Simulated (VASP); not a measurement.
# ZnO in VASP: single point with PBE+D3(BJ)

Aim: the single point of ZnO with PBE+D3(BJ).

All numbers are computed with VASP 6.6.1; they aren't measurements. Logs are shortened: lines on timing, memory, paths and dates and some standing lists are left out, and cuts for length are marked.

### 1 The cell of the first run

The cell holds a slab with vacuum, 2 atoms: a = 3.271 Å, b = 3.271 Å, c = 17.500 Å, α = 90.00°, β = 90.00°, γ = 120.00°.

### 2 Single point, PBE+D3(BJ)

Contents of INCAR:

```
SYSTEM = ZnO
ALGO     = Normal         ! electronic algorithm
DIPOL    = 0.5 0.5 0.257
EDIFF    = 1E-6           ! SCF threshold, eV
ENCUT    = 520            ! plane-wave cutoff, eV
GGA      = PE             ! functional
GGA_COMPAT= .FALSE.      
IDIPOL   = 3            
ISIF     = 2              ! what is computed and relaxed
ISMEAR   = 0              ! smearing method
IVDW     = 12             ! dispersion correction
LASPH    = .TRUE.         ! aspherical terms in the spheres
LCHARG   = .TRUE.         ! write CHGCAR
LDIPOL   = .TRUE.       
LELF     = .TRUE.         ! ELF
LREAL    = .FALSE.        ! projectors in reciprocal space
LVACPOTAV= .TRUE.       
LVHAR    = .TRUE.       
LWAVE    = .FALSE.        ! write WAVECAR
NBANDS   = 16             ! bands
NELM     = 120            ! most SCF steps
NELMDL   = -8           
PREC     = Accurate       ! precision mode
SIGMA    = 0.05           ! smearing width, eV
```

Contents of KPOINTS:

```
k-points
0
G
  9 9 1
  0 0 0
```

Contents of POSCAR:

```
ZnO
1.0
    3.2707358081      0.0000000000      0.0000000000
   -1.6353679041      2.8325402989      0.0000000000
    0.0000000000      0.0000000000     17.5000000000
Zn O
1 1
Direct
    0.3333333333      0.6666666667      0.2571428571
    0.6666666667      0.3333333333      0.2571428571
```

Potentials or basis: VASP PAW PBE potentials, release 64 (Zn, O).

The run is started by

```
$ cat potpaw_PBE.64/Zn/POTCAR potpaw_PBE.64/O/POTCAR > POTCAR
$ mpirun -np 1 vasp_std > vasp.out
```

OUTCAR:

```text
SYSTEM = ZnO
   EDIFF = 1E-6
   ENCUT = 520
   GGA = PE
   ISIF = 2
   ISMEAR = 0
   IVDW = 12
   LASPH = .TRUE.
   LREAL = .FALSE.
   NELM = 120
   NELMDL = -8
   PREC = Accurate
 IVDW          = 12

 ion  position               nearest neighbor table
   1  0.333  0.667  0.257-   2 1.89   2 1.89   2 1.89
   2  0.667  0.333  0.257-   1 1.89   1 1.89   1 1.89

  LATTYP: Found a hexagonal cell.
 ALAT       =     3.2707358081
 C/A-ratio  =     5.3504780046

  Lattice vectors:

 A1 = (   3.2707358081,   0.0000000000,   0.0000000000)
 A2 = (  -1.6353679041,   2.8325402989,   0.0000000000)
 A3 = (   0.0000000000,   0.0000000000,  17.5000000000)

Analysis of symmetry for initial positions (statically):
=====================================================================
 Subroutine PRICEL returns:
 Original cell was already a primitive cell.

 Routine SETGRP: Setting up the symmetry group for a
 hexagonal supercell.

 Subroutine GETGRP returns: Found 12 space group operations
 (whereof  6 operations were pure point group operations)
 out of a pool of 24 trial point group operations.

The static configuration has the point symmetry C_3v.
 The point group associated with its full space group is D_3h.

Analysis of symmetry for dynamics (positions and initial velocities):
=====================================================================
 Subroutine PRICEL returns:
 Original cell was already a primitive cell.

 Routine SETGRP: Setting up the symmetry group for a
 hexagonal supercell.

 Subroutine GETGRP returns: Found 12 space group operations
 (whereof  6 operations were pure point group operations)
 out of a pool of 24 trial point group operations.

The dynamic configuration has the point symmetry C_3v.
 The point group associated with its full space group is D_3h.

 Subroutine INISYM returns: Found 12 space group operations
 (whereof  6 operations are pure point group operations),
 and found     1 'primitive' translations

----------------------------------------------------------------------------------------

                                     Primitive cell

  volume of cell :     162.1286

  direct lattice vectors                    reciprocal lattice vectors
     3.270735808  0.000000000  0.000000000     0.305741600  0.176519995  0.000000000
    -1.635367904  2.832540299  0.000000000     0.000000000  0.353039990  0.000000000
     0.000000000  0.000000000 17.500000000     0.000000000  0.000000000  0.057142857

  length of vectors
     3.270735808  3.270735808 17.500000000     0.353039990  0.353039990  0.057142857

  position of ions in fractional coordinates (direct lattice)
     0.333333333  0.666666667  0.257142857
     0.666666667  0.333333333  0.257142857

  ion indices of the primitive-cell ions
   primitive index   ion index
                 1           1
                 2           2

----------------------------------------------------------------------------------------

 KPOINTS: k-points

Automatic generation of k-mesh.
 Grid dimensions read from file:
 generate k-points for:    9    9    1

 Generating k-lattice:

  Cartesian coordinates                     Fractional coordinates (reciprocal lattice)
     0.033971289  0.019613333  0.000000000     0.111111111  0.000000000  0.000000000
     0.000000000  0.039226666  0.000000000     0.000000000  0.111111111  0.000000000
     0.000000000  0.000000000  0.057142857     0.000000000  0.000000000  1.000000000

  Length of vectors
     0.039226666  0.039226666  0.057142857

  Shift w.r.t. Gamma in fractional coordinates (k-lattice)
     0.000000000  0.000000000  0.000000000

 Subroutine IBZKPT returns following result:
 ===========================================

 Found     12 irreducible k-points:

 Following reciprocal coordinates:
            Coordinates               Weight
  0.000000  0.000000  0.000000      1.000000
  0.111111 -0.000000  0.000000      6.000000
  0.222222  0.000000  0.000000      6.000000
  0.333333  0.000000  0.000000      6.000000
  0.444444  0.000000  0.000000      6.000000
  0.111111  0.111111  0.000000      6.000000
  0.222222  0.111111  0.000000     12.000000
  0.333333  0.111111  0.000000     12.000000
  0.444444  0.111111  0.000000      6.000000
  0.222222  0.222222  0.000000      6.000000
  0.333333  0.222222  0.000000     12.000000
  0.333333  0.333333  0.000000      2.000000
   k-points           NKPTS =     12   k-points in BZ     NKDIM =     12   number of bands    NBANDS=     16
   number of dos      NEDOS =    301   number of ions     NIONS =      2
   total plane-waves  NPLWV =  80640
   dimension x,y,z NGX =    24 NGY =   24 NGZ =  140
   dimension x,y,z NGXF=    48 NGYF=   48 NGZF=  280
   ions per type =               1   1
   NGX,Y,Z   is equivalent  to a cutoff of  12.20, 12.20, 13.30 a.u.
   NGXF,Y,Z  is equivalent  to a cutoff of  24.40, 24.40, 26.60 a.u.
 SYSTEM =  ZnO
   PREC   = accura    normal or accurate (medium, high low for compatibility)
   ISTART =      0    job   : 0-new  1-cont  2-samecut
   ICHARG =      2    charge: 1-file 2-atom 10-const
   ISPIN  =      1    spin polarized calculation?
   LNONCOLLINEAR =      F non collinear calculations
   LSORBIT =      F    spin-orbit coupling
   LASPH  =      T    aspherical Exc in radial PAW
   ENCUT  =  520.0 eV  38.22 Ry    6.18 a.u.   6.08  6.08 32.54*2*pi/ulx,y,z
   NELM   =    120;   NELMIN=  2; NELMDL= -8     # of ELM steps
   EDIFF  = 0.1E-05   stopping-criterion for ELM
   LREAL  =      F    real-space projection
   EDIFFG = 0.1E-04   stopping-criterion for IOM
   NSW    =      0    number of steps for IOM
   IBRION =     -1    ionic relax: 0-MD 1-quasi-New 2-CG
   NFREE  =      0    steps in history (QN), initial steepest desc. (CG)
   ISIF   =      2    stress and relaxation
   ISYM   =      2    0-nonsym 1-usesym 2-fastsym
   POTIM  = 0.5000    time-step for ionic-motion
   TEBEG  =    0.0;   TEEND  =   0.0 temperature during run
   PSTRESS=    0.0 pullay stress
   NELECT =      18.0000    total number of electrons
   NUPDOWN=      -1.0000    fix difference up-down
   EMIN   =  10.00;   EMAX   =-10.00  energy-range for DOS
   EFERMI =   0.00;   METHOD = LEGACY
   ISMEAR =     0;   SIGMA  =   0.05  broadening in eV -4-tet -1-fermi 0-gaus
   EFERMI_NEDOS =   21; number of points for ismear=-14 and -15
   IALGO  =     38    algorithm
   IMIX   =      4    mixing-type and parameters
     AMIX     =   0.40;   BMIX     =  1.00
     AMIX_MAG =   1.60;   BMIX_MAG =  1.00
  volume/ion in A,a.u.               =      81.06       547.05
  Fermi-wavevector in a.u.,A,eV,Ry     =   0.786827  1.486887  8.423317  0.619096
  Thomas-Fermi vector in A             =   1.891444
   LORBIT       =      0    0 simple, 1 ext, 2 COOP (PROOUT), +10 PAW based schemes
   GGA     = PE    functional components
   LHFCALC =     F    Hartree Fock is set to
   AEXX    =    0.0000 exact exchange contribution
   IVDW    =    12    specifies the selected vdW correction
   LEPSILON=     F    determine dielectric tensor
   LRPA    =     F    only Hartree local field effects (RPA)
 non-spin polarized calculation
 Gauss-broadening in eV      SIGMA  =   0.05
  energy-cutoff  :      520.00
  volume of cell :      162.13
 maximum number of plane-waves:      4398
   NGX = 13   NGY = 13   NGZ = 65

 dipolmoment           0.000000      0.000000      0.000015 electrons x Angstroem

 number of electron      18.0000030 magnetization

 dipolmoment           0.000000      0.000000     -0.000001 electrons x Angstroem

 Free energy of the ion-electron system (eV)
  ---------------------------------------------------
  ext. energy  EPLUGINS =         0.00000000
  ---------------------------------------------------
  free energy    TOTEN  =        -8.47782085 eV

  energy without entropy =       -8.47782085  energy(sigma->0) =       -8.47782085

 E-fermi :  -3.9745     XC(G=0):  -2.3000

 val. band max:       -4.2403150239   @ k =   0.0000   0.0000   0.0000
 cond. band min:      -2.5819483731   @ k =   0.0000   0.0000   0.0000
 fundamental gap:      1.6583666508
 Fermi energy:        -3.9745294074

 k-point     1 :       0.0000    0.0000    0.0000
  band No.  band energies     occupation
      1     -21.7843      2.00000
      2     -10.4210      2.00000
      3     -10.4210      2.00000
      4      -9.0446      2.00000
      5      -9.0055      2.00000
      6      -9.0055      2.00000
[... 8 lines left out ...]
     15       3.9728      0.00000
     16       4.0589      0.00000

 k-point     2 :       0.1111   -0.0000    0.0000
  band No.  band energies     occupation
      1     -21.7289      2.00000
      2     -10.4456      2.00000
      3     -10.3374      2.00000
      4      -9.0980      2.00000
      5      -9.0278      2.00000
      6      -9.0104      2.00000
[... 8 lines left out ...]
     15       4.2171      0.00000
     16       4.2195      0.00000

 k-point     3 :       0.2222    0.0000    0.0000
  band No.  band energies     occupation
      1     -21.5857      2.00000
      2     -10.4669      2.00000
      3     -10.1042      2.00000
      4      -9.2840      2.00000
      5      -9.0227      2.00000
      6      -8.9856      2.00000
[... 8 lines left out ...]
     15       4.6974      0.00000
     16       4.9336      0.00000

 k-point     4 :       0.3333    0.0000    0.0000
  band No.  band energies     occupation
      1     -21.4180      2.00000
      2     -10.3928      2.00000
      3      -9.7860      2.00000
      4      -9.4458      2.00000
      5      -9.0368      2.00000
      6      -8.9286      2.00000
[... 8 lines left out ...]
     15       5.0620      0.00000
     16       5.4399      0.00000

 k-point     5 :       0.4444    0.0000    0.0000
  band No.  band energies     occupation
      1     -21.3056      2.00000
      2     -10.2428      2.00000
      3      -9.5334      2.00000
      4      -9.5290      2.00000
      5      -9.0460      2.00000
      6      -8.8565      2.00000
[... 8 lines left out ...]
     15       5.4775      0.00000
     16       5.7880      0.00000

 k-point     6 :       0.1111    0.1111    0.0000
  band No.  band energies     occupation
      1     -21.6295      2.00000
      2     -10.4671      2.00000
      3     -10.1770      2.00000
      4      -9.2303      2.00000
      5      -9.0222      2.00000
      6      -8.9987      2.00000
[... 8 lines left out ...]
     15       4.5386      0.00000
     16       4.7062      0.00000

 k-point     7 :       0.2222    0.1111    0.0000
  band No.  band energies     occupation
      1     -21.4737      2.00000
      2     -10.4281      2.00000
      3      -9.8890      2.00000
      4      -9.3876      2.00000
      5      -9.0430      2.00000
      6      -8.9506      2.00000
[... 8 lines left out ...]
     15       5.1847      0.00000
     16       5.5274      0.00000

 k-point     8 :       0.3333    0.1111    0.0000
  band No.  band energies     occupation
      1     -21.3332      2.00000
      2     -10.2777      2.00000
      3      -9.5671      2.00000
      4      -9.4983      2.00000
      5      -9.0618      2.00000
      6      -8.8816      2.00000
[... 8 lines left out ...]
     15       4.9942      0.00000
     16       5.8440      0.00000

 k-point     9 :       0.4444    0.1111    0.0000
  band No.  band energies     occupation
      1     -21.2768      2.00000
      2     -10.1622      2.00000
      3      -9.5368      2.00000
      4      -9.4100      2.00000
      5      -9.0693      2.00000
      6      -8.8065      2.00000
[... 8 lines left out ...]
     15       5.8072      0.00000
     16       6.1681      0.00000

 k-point    10 :       0.2222    0.2222    0.0000
  band No.  band energies     occupation
      1     -21.3448      2.00000
      2     -10.2835      2.00000
      3      -9.5670      2.00000
      4      -9.4735      2.00000
      5      -9.0801      2.00000
      6      -8.8903      2.00000
[... 8 lines left out ...]
     15       5.1297      0.00000
     16       5.9323      0.00000

 k-point    11 :       0.3333    0.2222    0.0000
  band No.  band energies     occupation
      1     -21.2596      2.00000
      2     -10.0877      2.00000
      3      -9.5170      2.00000
      4      -9.2851      2.00000
      5      -9.1090      2.00000
      6      -8.7286      2.00000
[... 8 lines left out ...]
     15       6.1040      0.00000
     16       6.1891      0.00000

 k-point    12 :       0.3333    0.3333    0.0000
  band No.  band energies     occupation
      1     -21.2308      2.00000
      2      -9.9799      2.00000
      3      -9.5172      2.00000
      4      -9.1739      2.00000
      5      -9.1343      2.00000
      6      -8.3474      2.00000
[... 8 lines left out ...]
     15       6.6001      0.00000
     16       7.0545      0.00000

------------------------ aborting loop because EDIFF is reached ----------------------------------------

 Edisp (eV)   -0.16340

 E8    (eV) :    -0.0656

  FORCE on cell =-STRESS in cart. coord.  units (eV):
  Direction    XX          YY          ZZ          XY          YZ          ZX
  --------------------------------------------------------------------------------------
  -------------------------------------------------------------------------------------
  Total       0.25871     0.25871    -0.02364    -0.00000     0.00000     0.00000
  in kB       2.55661     2.55661    -0.23358    -0.00000     0.00000     0.00000
  external pressure =        1.63 kB  Pullay stress =        0.00 kB

 VOLUME and BASIS-vectors are now :
 -----------------------------------------------------------------------------
  energy-cutoff  :      520.00
  volume of cell :      162.13
      direct lattice vectors                 reciprocal lattice vectors
     3.270735808  0.000000000  0.000000000     0.305741600  0.176519995  0.000000000
    -1.635367904  2.832540299  0.000000000     0.000000000  0.353039990  0.000000000
     0.000000000  0.000000000 17.500000000     0.000000000  0.000000000  0.057142857

 POSITION                                       TOTAL-FORCE (eV/Angst)
 -----------------------------------------------------------------------------------
     -0.00000      1.88836      4.50000         0.000000      0.000000     -0.000000
      1.63537      0.94418      4.50000        -0.000000      0.000000      0.000000
 -----------------------------------------------------------------------------------
    total drift:                                0.000005     -0.000003     -0.000029

  FREE ENERGIE OF THE ION-ELECTRON SYSTEM (eV)
  ---------------------------------------------------
  free  energy   TOTEN  =        -8.6412210062 eV

  energy  without entropy=       -8.6412210062  energy(sigma->0) =       -8.64122101

 vacuum level on the upper side and lower side of the slab         0.929         0.929
```

Run time: 24 s. Hardware: 1 thread of Intel Xeon 6975P-C (Granite Rapids), shared host; peak memory 0.28 GiB.

What came out:

| Quantity | Value |
| --- | --- |
| Free energy | -8.6412 eV |
| Band gap on the k mesh | 1.66 eV |
| Dispersion energy per atom | -0.082 eV |
